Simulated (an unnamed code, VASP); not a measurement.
MnPt3: VASP beside the unnamed code

INCAR

```
SYSTEM = MnPt3
PREC     = Accurate       ! precision mode
ENCUT    = 500            ! plane-wave cutoff, eV
EDIFF    = 1E-6           ! SCF threshold, eV
ISMEAR   = 0              ! smearing method
SIGMA    = 0.05           ! smearing width, eV
LREAL    = .False.        ! projectors in reciprocal space
LASPH    = .True.         ! aspherical terms in the spheres
NELM     = 200            ! most SCF steps
ALGO     = Normal         ! electronic algorithm
ISIF     = 2              ! what is computed and relaxed
LWAVE    = .False.        ! write WAVECAR
LCHARG   = .False.        ! write CHGCAR
ISPIN    = 2              ! spin polarisation
MAGMOM   = 3.93 0 0 0     ! initial moments
LORBIT   = 11             ! projections on sites
LMAXMIX  = 4              ! l up to which the mixer works
NBANDS   = 34             ! bands
GGA_COMPAT= .False.
```

KPOINTS

```
Automatic mesh
0
Gamma
  10 10 10
  0 0 0
```

Contents of POSCAR:

```
MnPt3
1.0
    3.8422971783      0.0000000000      0.0000000000
    0.0000000000      3.8422971783      0.0000000000
    0.0000000000      0.0000000000      3.8422971783
Mn Pt
1 3
Direct
    0.0000000000      0.0000000000      0.0000000000
    0.0000000000      0.5000000000      0.5000000000
    0.5000000000      0.0000000000      0.5000000000
    0.5000000000      0.5000000000      0.0000000000
```

Input for the unnamed code:

```yaml
crystal:
  lattice:
    - [3.8422971783, 0.0, 0.0]
    - [0.0, 3.8422971783, 0.0]
    - [0.0, 0.0, 3.8422971783]
  atoms:
    - { symbol: Mn, position: [0.0, 0.0, 0.0], spin: 3.93 }
    - { symbol: Pt, position: [0.0, 0.5, 0.5] }
    - { symbol: Pt, position: [0.5, 0.0, 0.5] }
    - { symbol: Pt, position: [0.5, 0.5, 0.0] }
basis:
  ecutwfc: 420
  ecutrho_ratio: 4
kpoints:
  mp_grid: { grid: [10, 10, 10] }
  band_path:
    path:
      - [[0.0, 0.0, 0.0], [0.0, 0.5, 0.0], [0.5, 0.5, 0.0], [0.0, 0.0, 0.0], [0.5, 0.5, 0.5], [0.0, 0.5, 0.0]]
      - [[0.5, 0.5, 0.5], [0.5, 0.5, 0.0]]
    npoints: 14
hamiltonian:
  xc: lda
scf:
  occupations: { method: gaussian, width: 0.05 }
  lower_state_search: "off"
  n_extra_bands: 24
output:
  forces: true
  stress: true
  eigenvalues: true
  populations: true
  dos: { projected: true, de: 0.02, nscf_kmesh: { grid: [15, 15, 15] } }
  bader: true
magnetization:
  spin_polarized: true
checkpoint:
  read: start.run
  write: ck
  compress: false
  write_wavefunctions: false
  write_every: 100000
```

Alike in both runs: task single point; functional LDA; k mesh 10 × 10 × 10; occupations gaussian, width 0.05 eV; collinear spin.

```csv
,VASP,unnamed code
version,VASP 6.6.1,unnamed code
potentials or method,"VASP PAW LDA potentials, release 64 (Mn_pv, Pt)","scalar-relativistic, plane waves, PAW"
plane-wave cutoff (eV),500,420
valence electrons in the cell,43,69
```

```csv
,VASP,unnamed code,unnamed code less VASP
gap on the k mesh at the Fermi level (eV),none,none,-
pressure (GPa),0.3,0.0,-0.33
net moment per atom (μB),1.02,1.03,+0.006
size of the moment on the site where the two differ most (μB),3.52,3.57,+0.053
```

LDA's correlation is that of Perdew and Zunger in VASP and of Perdew and Wang (1992) in the unnamed code. Site moments also hang on the region over which each program counts them. A gap of «none» marks a metal or a gap that the smearing closes. VASP's potentials hold 43 valence electrons a cell and the unnamed code's 69, so a difference there can come from the potentials and not from the codes. The unnamed code's warnings: stability check not made.

Spin-orbit coupling is off throughout.

Run times:

- unnamed code: 75 s of wall time on 2 threads of an Arm Neoverse N1, started by `dft run input.yaml --threads 2 --pin off --max-ram 5120MiB --backend cpu --events-out ev --progress --plain --runs-dir out`.

Each time is that of a single run on a shared host, so it is rough. A run may also have computed things that aren't shown. The unnamed code was a development build. These times show the scale of the cost.
